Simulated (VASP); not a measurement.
**MnPt2: single point with r2SCAN**

Crystal: MnPt2.

```
Mn Pt
1.0
     3.70748    0.01294    0.01252
     0.01294    3.87334   -0.02440
     0.01252   -0.02440    3.79116
Mn Pt
1 2
Direct
  0.98634 0.99678 0.03133
  0.97477 0.53319 0.52676
  0.52894 0.03162 0.51330
```

```
Program                : VASP 6.6.1
Task                   : single point
Functional             : r2SCAN
Potentials or basis    : VASP PAW PBE potentials, release 64 (Mn_pv, Pt)
Cutoff                 : 440 eV
k mesh                 : 5 × 5 × 5, shifted
Occupations            : fermi-dirac, width 0.1 eV
Spin                   : no spin polarisation
Dipole correction      : no
Further INCAR settings : ALGO = Normal; EDIFF = 1e-06; NBANDS = 24
```

```json
{
 "Pressure": "-13.4 GPa",
 "Largest force": "1.937 eV/Å",
 "Band gap on the k mesh": "zero (an odd number of electrons rules out a gap without spin polarisation)"
}
```

Forces on the atoms (eV/Å):
```
Mn   0.287 -0.050 -0.065
Pt   1.617 -0.302  0.063
Pt  -1.904  0.352  0.002
```

Stress tensor (GPa, compression positive):
```
 -9.89  -1.77  -0.84
 -1.77  -9.41  -0.05
 -0.84  -0.05 -20.87
```

Levels at points of the mesh, in eV from the Fermi level:
| k point | band 14 | band 15 | band 16 | band 17 | band 18 | band 19 | band 20 | band 21 |
| --- | --- | --- | --- | --- | --- | --- | --- | --- |
| (0.00, 0.00, 0.50) | -1.08 | -1.00 | -0.72 | -0.35 | -0.21 | -0.08 | 1.27 | 7.31 |

Wall time 6.1 min on 1 thread of Intel(R) Xeon(R) Processor (Emerald Rapids), on a shared host, peak memory 0.21 GiB.

Caveat: the stress differs along the axes, from -21 to -9 GPa; the PAW data sets were made with another functional, which shifts forces and pressure a little; spin-orbit coupling is left out, which moves the levels of the heavy elements; the run has no spin polarisation. Spin polarisation is off, so any magnetic state and its effect on volume and gap are missing.
